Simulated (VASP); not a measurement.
Write the native input for VASP 6.6.1 that does the following.

```yaml
Task: relaxation of cell and atoms
Functional: PBEsol
Potentials_or_basis: VASP PAW PBE potentials, release 64 (Ta_pv, O)
Cutoff: 600 eV
k_mesh: 6 × 6 × 4
Occupations: gaussian, width 0.1 eV
Spin: no spin polarisation
Dipole_correction: no
Further_INCAR_settings: ALGO = Normal; EDIFF = 1e-06; IBRION = 2; EDIFFG = -0.05; NSW = 100; ISIF = 3
```

The structure of Ta4O lies in POSCAR:

```
Ta4O
1.0
    3.2574970000      0.0000000000      0.0000000000
    0.0000000000      3.2574970000      0.0000000000
    0.0000000000      0.0000000000      7.4093410000
Ta O
4 1
Direct
    0.0000000000      0.0000000000      0.5000000000
    0.5000000000      0.5000000000      0.7831580000
    0.5000000000      0.5000000000      0.2168420000
    0.0000000000      0.0000000000      0.0000000000
    0.5000000000      0.5000000000      0.5000000000
```

These files were run (other wordings do the same):

INCAR

```
PREC = Accurate
ENCUT = 600
EDIFF = 1E-6
ISMEAR = 0
SIGMA = 0.1
LREAL = False
LASPH = True
NELM = 60
ALGO = Normal
ISIF = 3
LWAVE = False
LCHARG = False
GGA = PS
IBRION = 2
NSW = 100
EDIFFG = -0.05
```

KPOINTS

```
regular mesh
0
Gamma
  6 6 4
```

Potentials or basis: VASP PAW PBE potentials, release 64 (Ta_pv, O).

Run with:

```bash
$ cat potpaw_PBE.64/Ta_pv/POTCAR potpaw_PBE.64/O/POTCAR > POTCAR
$ mpirun -np 1 vasp_std > vasp.out
```

It gave:

* Relaxed volume: 15.19 Å³/atom
* Relaxed cell: a = 3.209 Å, b = 3.209 Å, c = 7.374 Å, α = 90.00°, β = 90.00°, γ = 90.00°
* Space group after relaxing (to 0.1 Å): P4/mmm (No. 123)
* Energy gained by relaxing: 14.4 meV/atom
* Ionic steps: 8
* Pressure after relaxing: -0.4 GPa
* Largest force after relaxing: 0.048 eV/Å
* Band gap on the k mesh: zero (bands 25 and 26 overlap by 0.52 eV)

Caveat: the PAW data sets were made with another functional, which shifts forces and pressure a little; spin-orbit coupling is left out, which moves the levels of the heavy elements; the relaxation stopped at a loose force limit of 0.05 eV/Å, so its end isn't a converged minimum.

Run time: 4.1 min on 1 thread of Intel(R) Xeon(R) Platinum 8488C (Sapphire Rapids), with other jobs on the host, peak memory 0.26 GiB.
